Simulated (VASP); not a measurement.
# Ru (P6_3/mmc) in VASP: electric field gradients with r2SCAN

Aim: the electric field gradients of Ru with r2SCAN.

Everything below comes from runs of VASP 6.6.1. Logs are shortened: lines on timing, memory, paths and dates and some standing lists are left out, and cuts for length are marked.

## (1) The cell of the first run

Symmetry: P6_3/mmc, No. 194, hexagonal system. Conventional cell: a = 2.723 Å, b = 2.723 Å, c = 4.288 Å, α = 90.00°, β = 90.00°, γ = 120.00°. Ru (site symmetry -6m2) has 12 Ru at 2.66 to 2.72 Å within 3.5 Å.

## (2) Electric field gradients, r2SCAN

POSCAR reads:

```
Ru
1.0
    2.7226196171      0.0000000000      0.0000000000
   -1.3613098085      2.3578577533      0.0000000000
    0.0000000000      0.0000000000      4.2884975680
Ru
2
Direct
    0.3333333333      0.6666666667      0.2500000000
    0.6666666667      0.3333333333      0.7500000000
```

INCAR.step1 reads:

```
SYSTEM = Ru
PREC = Accurate ; ENCUT = 460
ISMEAR = -1 ; SIGMA = 0.05
LREAL = .FALSE. ; LASPH = .TRUE.
NELM = 120 ; NBANDS = 23
GGA = PE ; ALGO = Normal
EDIFF = 1E-5 ; LWAVE = .TRUE.
LCHARG = .FALSE. ; GGA_COMPAT = .FALSE.
```

INCAR.step2 reads:

```
SYSTEM = Ru
PREC = Accurate ; ENCUT = 460
EDIFF = 1E-8 ; ISMEAR = -1
SIGMA = 0.05 ; LREAL = .FALSE.
LASPH = .TRUE. ; NELM = 120
ALGO = Normal ; ISIF = 2
LWAVE = .FALSE. ; LCHARG = .FALSE.
METAGGA = R2SCAN ; LMIXTAU = .TRUE.
LEFG = .TRUE. ; NBANDS = 23
ISTART = 1 ; GGA_COMPAT = .FALSE.
```

KPOINTS reads:

```
regular mesh
0
G
  16 16 9
  0 0 0
```

Potentials or basis: VASP PAW PBE potentials, release 64 (Ru_sv).

Started as:

```bash
cat potpaw_PBE.64/Ru_sv/POTCAR > POTCAR
cp INCAR.step1 INCAR
mpirun -np 1 vasp_std > vasp.out
cp INCAR.step2 INCAR
mpirun -np 1 vasp_std > vasp.out
```

OUTCAR:

```text
SYSTEM = Ru
   PREC = Accurate
   ENCUT = 460
   EDIFF = 1E-8
   ISMEAR = -1
   LREAL = .FALSE.
   LASPH = .TRUE.
   NELM = 120
   ISIF = 2
   METAGGA = R2SCAN
   ISTART = 1

 ion  position               nearest neighbor table
   1  0.333  0.667  0.250-   2 2.66   2 2.66   2 2.66   2 2.66   2 2.66   2 2.66
   2  0.667  0.333  0.750-   1 2.66   1 2.66   1 2.66   1 2.66   1 2.66   1 2.66

  LATTYP: Found a hexagonal cell.
 ALAT       =     2.7226196171
 C/A-ratio  =     1.5751365123

  Lattice vectors:

 A1 = (   2.7226196171,   0.0000000000,   0.0000000000)
 A2 = (  -1.3613098085,   2.3578577533,   0.0000000000)
 A3 = (   0.0000000000,   0.0000000000,   4.2884975680)

Analysis of symmetry for initial positions (statically):
=====================================================================
 Subroutine PRICEL returns:
 Original cell was already a primitive cell.

 Routine SETGRP: Setting up the symmetry group for a
 hexagonal supercell.

 Subroutine GETGRP returns: Found 24 space group operations
 (whereof 12 operations were pure point group operations)
 out of a pool of 24 trial point group operations.

The static configuration has the point symmetry D_3d.
 The point group associated with its full space group is D_6h.

Analysis of symmetry for dynamics (positions and initial velocities):
=====================================================================
 Subroutine PRICEL returns:
 Original cell was already a primitive cell.

 Routine SETGRP: Setting up the symmetry group for a
 hexagonal supercell.

 Subroutine GETGRP returns: Found 24 space group operations
 (whereof 12 operations were pure point group operations)
 out of a pool of 24 trial point group operations.

The dynamic configuration has the point symmetry D_3d.
 The point group associated with its full space group is D_6h.

 Subroutine INISYM returns: Found 24 space group operations
 (whereof 12 operations are pure point group operations),
 and found     1 'primitive' translations

----------------------------------------------------------------------------------------

                                     Primitive cell

  volume of cell :      27.5302

  direct lattice vectors                    reciprocal lattice vectors
     2.722619617  0.000000000  0.000000000     0.367293321  0.212056898  0.000000000
    -1.361309808  2.357857753  0.000000000     0.000000000  0.424113795  0.000000000
     0.000000000  0.000000000  4.288497568     0.000000000  0.000000000  0.233181897

  length of vectors
     2.722619617  2.722619617  4.288497568     0.424113795  0.424113795  0.233181897

  position of ions in fractional coordinates (direct lattice)
     0.333333333  0.666666667  0.250000000
     0.666666667  0.333333333  0.750000000

  ion indices of the primitive-cell ions
   primitive index   ion index
                 1           1
                 2           2

----------------------------------------------------------------------------------------

 KPOINTS: regular mesh

Automatic generation of k-mesh.
 Grid dimensions read from file:
 generate k-points for:   16   16    9

 Generating k-lattice:

  Cartesian coordinates                     Fractional coordinates (reciprocal lattice)
     0.022955833  0.013253556  0.000000000     0.062500000  0.000000000  0.000000000
     0.000000000  0.026507112  0.000000000     0.000000000  0.062500000  0.000000000
     0.000000000  0.000000000  0.025909100     0.000000000  0.000000000  0.111111111

  Length of vectors
     0.026507112  0.026507112  0.025909100

  Shift w.r.t. Gamma in fractional coordinates (k-lattice)
     0.000000000  0.000000000  0.000000000

 Subroutine IBZKPT returns following result:
 ===========================================

 Found    150 irreducible k-points:

 Following reciprocal coordinates:
            Coordinates               Weight
  0.000000  0.000000  0.000000      1.000000
  0.062500  0.000000  0.000000      6.000000
  0.125000  0.000000  0.000000      6.000000
  0.187500 -0.000000  0.000000      6.000000
  0.250000  0.000000  0.000000      6.000000
  0.312500  0.000000  0.000000      6.000000
[... 16 lines left out ...]
  0.187500  0.187500  0.000000      6.000000
  0.250000  0.187500  0.000000     12.000000
 [... further k-points ...]
   k-points           NKPTS =    150   k-points in BZ     NKDIM =    150   number of bands    NBANDS=     23
   number of dos      NEDOS =    301   number of ions     NIONS =      2
   total plane-waves  NPLWV =  12000
   dimension x,y,z NGX =    20 NGY =   20 NGZ =   30
   dimension x,y,z NGXF=    40 NGYF=   40 NGZF=   60
   ions per type =               2
   NGX,Y,Z   is equivalent  to a cutoff of  12.21, 12.21, 11.63 a.u.
   NGXF,Y,Z  is equivalent  to a cutoff of  24.42, 24.42, 23.26 a.u.
 SYSTEM =  Ru
   PREC   = accura    normal or accurate (medium, high low for compatibility)
   ISTART =      1    job   : 0-new  1-cont  2-samecut
   ICHARG =      0    charge: 1-file 2-atom 10-const
   ISPIN  =      1    spin polarized calculation?
   LNONCOLLINEAR =      F non collinear calculations
   LSORBIT =      F    spin-orbit coupling
   LASPH  =      T    aspherical Exc in radial PAW
   ENCUT  =  460.0 eV  33.81 Ry    5.81 a.u.   4.76  4.76  7.50*2*pi/ulx,y,z
   NELM   =    120;   NELMIN=  2; NELMDL=  0     # of ELM steps
   EDIFF  = 0.1E-07   stopping-criterion for ELM
   LREAL  =      F    real-space projection
   EDIFFG = 0.1E-06   stopping-criterion for IOM
   NSW    =      0    number of steps for IOM
   IBRION =     -1    ionic relax: 0-MD 1-quasi-New 2-CG
   NFREE  =      0    steps in history (QN), initial steepest desc. (CG)
   ISIF   =      2    stress and relaxation
   ISYM   =      2    0-nonsym 1-usesym 2-fastsym
   POTIM  = 0.5000    time-step for ionic-motion
   TEBEG  =    0.0;   TEEND  =   0.0 temperature during run
   PSTRESS=    0.0 pullay stress
   NELECT =      32.0000    total number of electrons
   NUPDOWN=      -1.0000    fix difference up-down
   EMIN   =  10.00;   EMAX   =-10.00  energy-range for DOS
   EFERMI =   0.00;   METHOD = LEGACY
   ISMEAR =    -1;   SIGMA  =   0.05  broadening in eV -4-tet -1-fermi 0-gaus
   EFERMI_NEDOS =   21; number of points for ismear=-14 and -15
   IALGO  =     38    algorithm
   IMIX   =      4    mixing-type and parameters
     AMIX     =   0.40;   BMIX     =  1.00
     AMIX_MAG =   1.60;   BMIX_MAG =  1.00
  volume/ion in A,a.u.               =      13.77        92.89
  Fermi-wavevector in a.u.,A,eV,Ry     =   1.721293  3.252773 40.312036  2.962851
  Thomas-Fermi vector in A             =   2.797573
   LORBIT       =      0    0 simple, 1 ext, 2 COOP (PROOUT), +10 PAW based schemes
   METAGGA = R2SCAN    functional components
   LHFCALC =     F    Hartree Fock is set to
   AEXX    =    0.0000 exact exchange contribution
   IVDW    =     0    specifies the selected vdW correction
   LEPSILON=     F    determine dielectric tensor
   LRPA    =     F    only Hartree local field effects (RPA)
 non-spin polarized calculation
  energy-cutoff  :      460.00
  volume of cell :       27.53
 maximum number of plane-waves:       639
 NGX is ok and might be reduce to    20

 number of electron      31.9999991 magnetization

 Free energy of the ion-electron system (eV)
  ---------------------------------------------------
  ext. energy  EPLUGINS =         0.00000000
  ---------------------------------------------------
  free energy    TOTEN  =       -50.95215948 eV

  energy without entropy =      -50.94135530  energy(sigma->0) =      -50.94675739

 E-fermi :  14.7743     XC(G=0): -15.4430

 val. band max:       14.7720986071   @ k =   0.4375   0.0625   0.3333
 cond. band min:      14.7812136902   @ k =   0.0625   0.0000   0.0000
 fundamental gap:      0.0091150831
 Fermi energy:        14.7742602475

 k-point     1 :       0.0000    0.0000    0.0000
  band No.  band energies     occupation
      1     -60.5515      2.00000
      2     -60.3349      2.00000
      3     -30.2741      2.00000
      4     -29.3175      2.00000
      5     -29.3175      2.00000
      6     -29.1384      2.00000
[... 15 lines left out ...]
     22      30.2931      0.00000
     23      32.9947      0.00000
[... 575 lines left out ...]
      1     -60.3982      2.00000
      2     -60.2983      2.00000
      3     -29.8706      2.00000
      4     -29.8676      2.00000
      5     -29.7966      2.00000
      6     -29.5389      2.00000
[... 15 lines left out ...]
     22      26.1714      0.00000
     23      27.0490      0.00000

 [... further k-points ...]

------------------------ aborting loop because EDIFF is reached ----------------------------------------

  FORCE on cell =-STRESS in cart. coord.  units (eV):
  Direction    XX          YY          ZZ          XY          YZ          ZX
  --------------------------------------------------------------------------------------
  -------------------------------------------------------------------------------------
  Total       -1.2345108     -1.2345108     -1.3542850     -0.0000000      0.0000000     -0.0000000
  in kB      -71.8448682    -71.8448682    -78.8153675     -0.0000000      0.0000000     -0.0000000
  external PRESSURE =     -74.1683679 kB  Pullay stress =       0.0000000 kB

 VOLUME and BASIS-vectors are now :
 -----------------------------------------------------------------------------
  energy-cutoff  :      460.00
  volume of cell :       27.53
      direct lattice vectors                 reciprocal lattice vectors
     2.722619617  0.000000000  0.000000000     0.367293321  0.212056898  0.000000000
    -1.361309808  2.357857753  0.000000000     0.000000000  0.424113795  0.000000000
     0.000000000  0.000000000  4.288497568     0.000000000  0.000000000  0.233181897

 POSITION                                       TOTAL-FORCE (eV/Angst)
 -----------------------------------------------------------------------------------
     -0.00000      1.57191      1.07212        -0.000000      0.000000      0.000000
      1.36131      0.78595      3.21637         0.000000      0.000000      0.000000
 -----------------------------------------------------------------------------------
    total drift:                               -0.000000      0.000000     -0.000000

  FREE ENERGIE OF THE ION-ELECTRON SYSTEM (eV)
  ---------------------------------------------------
  free  energy   TOTEN  =       -50.9521594772 eV

  energy  without entropy=      -50.9413553004  energy(sigma->0) =      -50.94675739

 Electric field gradients (V/A^2)
---------------------------------------------------------------------
 ion       V_xx      V_yy      V_zz      V_xy      V_xz      V_yz
---------------------------------------------------------------------
   1       7.660     7.663   -15.323     0.003     0.000    -0.000
   2       7.660     7.663   -15.323     0.003    -0.000     0.000
---------------------------------------------------------------------

 Electric field gradients after diagonalization (V/A^2)
 (convention: |V_zz| > |V_xx| > |V_yy|)
----------------------------------------------------------------------
 ion       V_xx      V_yy      V_zz     asymmetry (V_yy - V_xx)/ V_zz
----------------------------------------------------------------------
   1       7.665     7.658   -15.323       0.000
   2       7.665     7.658   -15.323       0.000
----------------------------------------------------------------------

           NMR quadrupolar parameters

 Cq : quadrupolar parameter    Cq=e*Q*V_zz/h
 eta: asymmetry parameters     (V_yy - V_xx)/ V_zz
 Q  : nuclear electric quadrupole moment in mb (millibarn)
----------------------------------------------------------------------
 ion       Cq(MHz)       eta       Q (mb)
----------------------------------------------------------------------
   1      -0.037       0.000       1.000
   2      -0.037       0.000       1.000
----------------------------------------------------------------------
```

It took 4.2 min on 1 thread of Intel Xeon Platinum 8259CL at 2.50GHz (Skylake/Cascade Lake), shared host; peak memory 0.18 GiB.

What came out:

```yaml
Free_energy: -50.9522 eV
Pressure: -7.4 GPa
Band_gap_on_the_k_mesh: zero (bands 16 and 17 overlap by 3.21 eV)
Largest_electric_field_gradient_by_atom: Ru -15.3 V/Å²
```

Levels at points of the mesh, in eV from the Fermi level:
```
           k point  band 13  band 14  band 15  band 16  band 17  band 18  band 19  band 20
(0.00, 0.00, 0.00)    -2.43    -1.97    -1.97    -1.48    -1.48     1.19     1.19     1.36
(0.50, 0.00, 0.00)    -2.13    -1.88    -1.54     1.40     1.83     1.94     4.13     6.27
```

Electric field gradients, principal values (V/Å²):
```tsv
atom	least	middle	greatest (by size)
1 Ru	7.658	7.665	-15.323
2 Ru	7.658	7.665	-15.323
```

Caveat: the cell stands under tension; without QUAD_EFG the Cq values of the log hold for a quadrupole moment of 1 mb, not for the nuclei; the PAW data sets were made with another functional, which shifts forces and pressure a little.
